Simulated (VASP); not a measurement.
# C2OH6 in VASP: single point with PBE

Aim: the single point of C2OH6 with PBE.

Program: VASP 6.6.1. These are calculated values, not measurements. Logs are shortened: lines on timing, memory, paths and dates and some standing lists are left out, and cuts for length are marked.

**1. The cell of the first run**

The cell holds a molecule in a box, 9 atoms: a = 14.000 Å, b = 11.000 Å, c = 11.000 Å, α = 90.00°, β = 90.00°, γ = 90.00°.

**2. Single point, PBE**

The input, INCAR:

```
SYSTEM = H6C2O
PREC = Accurate ; ENCUT = 520
EDIFF = 1E-6 ; ISMEAR = 0
SIGMA = 0.01 ; LREAL = .FALSE.
LASPH = .TRUE. ; NELM = 120
ALGO = Normal ; ISIF = 2
LWAVE = .FALSE. ; LCHARG = .FALSE.
GGA = PE ; NBANDS = 20
GGA_COMPAT = .FALSE. ; NELMDL = -8
```

The input, KPOINTS:

```
regular mesh
0
G
  1 1 1
  0 0 0
```

The input, POSCAR:

```
H6C2O
1.0
   14.0000000000      0.0000000000      0.0000000000
    0.0000000000     11.0000000000      0.0000000000
    0.0000000000      0.0000000000     11.0000000000
C O H
2 1 6
Direct
    0.5855560736      0.5214982365      0.4889283080
    0.4185101084      0.5139199934      0.4961400919
    0.4995778351      0.5400299231      0.4238281301
    0.5927138687      0.4260466885      0.5192773838
    0.5897093026      0.5810145618      0.5698290229
    0.6446753893      0.5434341280      0.4273607861
    0.4183392024      0.4181402752      0.5268181023
    0.3551788719      0.5302849514      0.4398515468
    0.4153464349      0.5731163512      0.5773467439
```

Potentials or basis: VASP PAW PBE potentials, release 64 (C, O, H).

On the command line:

```console
> cat potpaw_PBE.64/C/POTCAR potpaw_PBE.64/O/POTCAR potpaw_PBE.64/H/POTCAR > POTCAR
> mpirun -np 1 vasp_gam > vasp.out
```

OUTCAR:

```text
SYSTEM = H6C2O
   PREC = Accurate
   ENCUT = 520
   EDIFF = 1E-6
   ISMEAR = 0
   LREAL = .FALSE.
   LASPH = .TRUE.
   NELM = 120
   ISIF = 2
   GGA = PE
   NELMDL = -8

 ion  position               nearest neighbor table
   1  0.586  0.521  0.489-   6 1.10   4 1.11   5 1.11   3 1.42
   2  0.419  0.514  0.496-   8 1.10   9 1.11   7 1.11   3 1.42
   3  0.500  0.540  0.424-   1 1.42   2 1.42
   4  0.593  0.426  0.519-   1 1.11
   5  0.590  0.581  0.570-   1 1.11
   6  0.645  0.543  0.427-   1 1.10
   7  0.418  0.418  0.527-   2 1.11
   8  0.355  0.530  0.440-   2 1.10
   9  0.415  0.573  0.577-   2 1.11

  LATTYP: Found a simple tetragonal cell.
 ALAT       =    11.0000000000
 C/A-ratio  =     1.2727272727

  Lattice vectors:

 A1 = (   0.0000000000,  11.0000000000,   0.0000000000)
 A2 = (   0.0000000000,   0.0000000000,  11.0000000000)
 A3 = (  14.0000000000,   0.0000000000,   0.0000000000)

Analysis of symmetry for initial positions (statically):
=====================================================================
 Subroutine PRICEL returns:
 Original cell was already a primitive cell.

 Routine SETGRP: Setting up the symmetry group for a
 simple tetragonal supercell.

 Subroutine GETGRP returns: Found  1 space group operations
 (whereof  1 operations were pure point group operations)
 out of a pool of 16 trial point group operations.

The static configuration has the point symmetry C_1 .

Analysis of symmetry for dynamics (positions and initial velocities):
=====================================================================
 Subroutine PRICEL returns:
 Original cell was already a primitive cell.

 Routine SETGRP: Setting up the symmetry group for a
 simple tetragonal supercell.

 Subroutine GETGRP returns: Found  1 space group operations
 (whereof  1 operations were pure point group operations)
 out of a pool of 16 trial point group operations.

The dynamic configuration has the point symmetry C_1 .

 Subroutine INISYM returns: Found  1 space group operations
 (whereof  1 operations are pure point group operations),
 and found     1 'primitive' translations

----------------------------------------------------------------------------------------

                                     Primitive cell

  volume of cell :    1694.0000

  direct lattice vectors                    reciprocal lattice vectors
    14.000000000  0.000000000  0.000000000     0.071428571  0.000000000  0.000000000
     0.000000000 11.000000000  0.000000000     0.000000000  0.090909091  0.000000000
     0.000000000  0.000000000 11.000000000     0.000000000  0.000000000  0.090909091

  length of vectors
    14.000000000 11.000000000 11.000000000     0.071428571  0.090909091  0.090909091

  position of ions in fractional coordinates (direct lattice)
     0.585556074  0.521498237  0.488928308
     0.418510108  0.513919993  0.496140092
     0.499577835  0.540029923  0.423828130
     0.592713869  0.426046689  0.519277384
     0.589709303  0.581014562  0.569829023
     0.644675389  0.543434128  0.427360786
     0.418339202  0.418140275  0.526818102
     0.355178872  0.530284951  0.439851547
     0.415346435  0.573116351  0.577346744

  ion indices of the primitive-cell ions
   primitive index   ion index
                 1           1
                 2           2
                 3           3
                 4           4
                 5           5
                 6           6
                 7           7
                 8           8
                 9           9

----------------------------------------------------------------------------------------

 KPOINTS: regular mesh

Automatic generation of k-mesh.
 Grid dimensions read from file:
 generate k-points for:    1    1    1

 Generating k-lattice:

  Cartesian coordinates                     Fractional coordinates (reciprocal lattice)
     0.071428571  0.000000000  0.000000000     1.000000000  0.000000000  0.000000000
     0.000000000  0.090909091  0.000000000     0.000000000  1.000000000  0.000000000
     0.000000000  0.000000000  0.090909091     0.000000000  0.000000000  1.000000000

  Length of vectors
     0.071428571  0.090909091  0.090909091

  Shift w.r.t. Gamma in fractional coordinates (k-lattice)
     0.000000000  0.000000000  0.000000000

 Subroutine IBZKPT returns following result:
 ===========================================

 Found      1 irreducible k-points:

 Following reciprocal coordinates:
            Coordinates               Weight
  0.000000  0.000000  0.000000      1.000000
   k-points           NKPTS =      1   k-points in BZ     NKDIM =      1   number of bands    NBANDS=     20
   number of dos      NEDOS =    301   number of ions     NIONS =      9
   total plane-waves  NPLWV = 762048
   dimension x,y,z NGX =   108 NGY =   84 NGZ =   84
   dimension x,y,z NGXF=   216 NGYF=  168 NGZF=  168
   ions per type =               2   1   6
   NGX,Y,Z   is equivalent  to a cutoff of  12.82, 12.70, 12.70 a.u.
   NGXF,Y,Z  is equivalent  to a cutoff of  25.65, 25.39, 25.39 a.u.
 SYSTEM =  H6C2O
   PREC   = accura    normal or accurate (medium, high low for compatibility)
   ISTART =      0    job   : 0-new  1-cont  2-samecut
   ICHARG =      2    charge: 1-file 2-atom 10-const
   ISPIN  =      1    spin polarized calculation?
   LNONCOLLINEAR =      F non collinear calculations
   LSORBIT =      F    spin-orbit coupling
   LASPH  =      T    aspherical Exc in radial PAW
   ENCUT  =  520.0 eV  38.22 Ry    6.18 a.u.  26.03 20.45 20.45*2*pi/ulx,y,z
   NELM   =    120;   NELMIN=  2; NELMDL= -8     # of ELM steps
   EDIFF  = 0.1E-05   stopping-criterion for ELM
   LREAL  =      F    real-space projection
   EDIFFG = 0.1E-04   stopping-criterion for IOM
   NSW    =      0    number of steps for IOM
   IBRION =     -1    ionic relax: 0-MD 1-quasi-New 2-CG
   NFREE  =      0    steps in history (QN), initial steepest desc. (CG)
   ISIF   =      2    stress and relaxation
   ISYM   =      2    0-nonsym 1-usesym 2-fastsym
   POTIM  = 0.5000    time-step for ionic-motion
   TEBEG  =    0.0;   TEEND  =   0.0 temperature during run
   PSTRESS=    0.0 pullay stress
   NELECT =      20.0000    total number of electrons
   NUPDOWN=      -1.0000    fix difference up-down
   EMIN   =  10.00;   EMAX   =-10.00  energy-range for DOS
   EFERMI =   0.00;   METHOD = LEGACY
   ISMEAR =     0;   SIGMA  =   0.01  broadening in eV -4-tet -1-fermi 0-gaus
   EFERMI_NEDOS =   21; number of points for ismear=-14 and -15
   IALGO  =     38    algorithm
   IMIX   =      4    mixing-type and parameters
     AMIX     =   0.40;   BMIX     =  1.00
     AMIX_MAG =   1.60;   BMIX_MAG =  1.00
  volume/ion in A,a.u.               =     188.22      1270.19
  Fermi-wavevector in a.u.,A,eV,Ry     =   0.372775  0.704443  1.890684  0.138961
  Thomas-Fermi vector in A             =   1.301899
   LORBIT       =      0    0 simple, 1 ext, 2 COOP (PROOUT), +10 PAW based schemes
   GGA     = PE    functional components
   LHFCALC =     F    Hartree Fock is set to
   AEXX    =    0.0000 exact exchange contribution
   IVDW    =     0    specifies the selected vdW correction
   LEPSILON=     F    determine dielectric tensor
   LRPA    =     F    only Hartree local field effects (RPA)
 non-spin polarized calculation
 Gauss-broadening in eV      SIGMA  =   0.01
  energy-cutoff  :      520.00
  volume of cell :     1694.00
 maximum number of plane-waves:     22807
 NGX is ok and might be reduce to   108

 number of electron      20.0000002 magnetization

 Free energy of the ion-electron system (eV)
  ---------------------------------------------------
  ext. energy  EPLUGINS =         0.00000000
  ---------------------------------------------------
  free energy    TOTEN  =       -46.39612844 eV

  energy without entropy =      -46.39612844  energy(sigma->0) =      -46.39612844

 E-fermi :  -5.6289     XC(G=0):  -0.7003

 val. band max:       -5.7073717472   @ k =   0.0000   0.0000   0.0000
 cond. band min:      -0.4772362670   @ k =   0.0000   0.0000   0.0000
 fundamental gap:      5.2301354802
 Fermi energy:        -5.6288911044

 k-point     1 :       0.0000    0.0000    0.0000
  band No.  band energies     occupation
      1     -25.6918      2.00000
      2     -17.6386      2.00000
      3     -15.4665      2.00000
      4     -11.5720      2.00000
      5     -11.3019      2.00000
      6     -11.2181      2.00000
      7      -9.3394      2.00000
      8      -8.8936      2.00000
      9      -7.4343      2.00000
     10      -5.7074      2.00000
     11      -0.4772      0.00000
     12       0.2186      0.00000
     13       0.3986      0.00000
     14       0.5897      0.00000
     15       0.7273      0.00000
     16       0.9353      0.00000
     17       1.0103      0.00000
     18       1.3861      0.00000
     19       1.4409      0.00000
     20       1.5830      0.00000

------------------------ aborting loop because EDIFF is reached ----------------------------------------

  FORCE on cell =-STRESS in cart. coord.  units (eV):
  Direction    XX          YY          ZZ          XY          YZ          ZX
  --------------------------------------------------------------------------------------
  -------------------------------------------------------------------------------------
  Total        0.2557367     -0.0608614      0.0028446      0.0103421     -0.0266018     -0.0074213
  in kB        0.2418746     -0.0575624      0.0026904      0.0097815     -0.0251598     -0.0070190
  external PRESSURE =       0.0623342 kB  Pullay stress =       0.0000000 kB

 VOLUME and BASIS-vectors are now :
 -----------------------------------------------------------------------------
  energy-cutoff  :      520.00
  volume of cell :     1694.00
      direct lattice vectors                 reciprocal lattice vectors
    14.000000000  0.000000000  0.000000000     0.071428571  0.000000000  0.000000000
     0.000000000 11.000000000  0.000000000     0.000000000  0.090909091  0.000000000
     0.000000000  0.000000000 11.000000000     0.000000000  0.000000000  0.090909091

 POSITION                                       TOTAL-FORCE (eV/Angst)
 -----------------------------------------------------------------------------------
      8.19779      5.73648      5.37821         0.126831     -0.010367      0.040606
      5.85914      5.65312      5.45754        -0.122859     -0.018927      0.049141
      6.99409      5.94033      4.66211        -0.005428      0.041093     -0.124703
      8.29799      4.68651      5.71205         0.005050     -0.019260      0.007070
      8.25593      6.39116      6.26812         0.004204      0.011339      0.016827
      9.02546      5.97778      4.70097         0.017705      0.002851     -0.007330
      5.85675      4.59954      5.79500        -0.003143     -0.019366      0.007260
      4.97250      5.83313      4.83837        -0.018459      0.001580     -0.006044
      5.81485      6.30428      6.35081        -0.003902      0.011057      0.017174
 -----------------------------------------------------------------------------------
    total drift:                                0.000430     -0.000030      0.000449

  FREE ENERGIE OF THE ION-ELECTRON SYSTEM (eV)
  ---------------------------------------------------
  free  energy   TOTEN  =       -46.3961284440 eV

  energy  without entropy=      -46.3961284440  energy(sigma->0) =      -46.39612844
```

Wall time 5.5 min (1 thread of Intel Xeon 8481C, shared host); peak memory 1.2 GiB.

Results:

```
Free energy                     : -46.3961 eV
Largest force                   : 0.134 eV/Å
Gap between the frontier levels : 5.23 eV
```

Forces on the atoms (eV/Å):
```
C    0.127 -0.010  0.041
C   -0.123 -0.019  0.049
O   -0.005  0.041 -0.125
H    0.005 -0.019  0.007
H    0.004  0.011  0.017
H    0.018  0.003 -0.007
H   -0.003 -0.019  0.007
H   -0.018  0.002 -0.006
H   -0.004  0.011  0.017
```
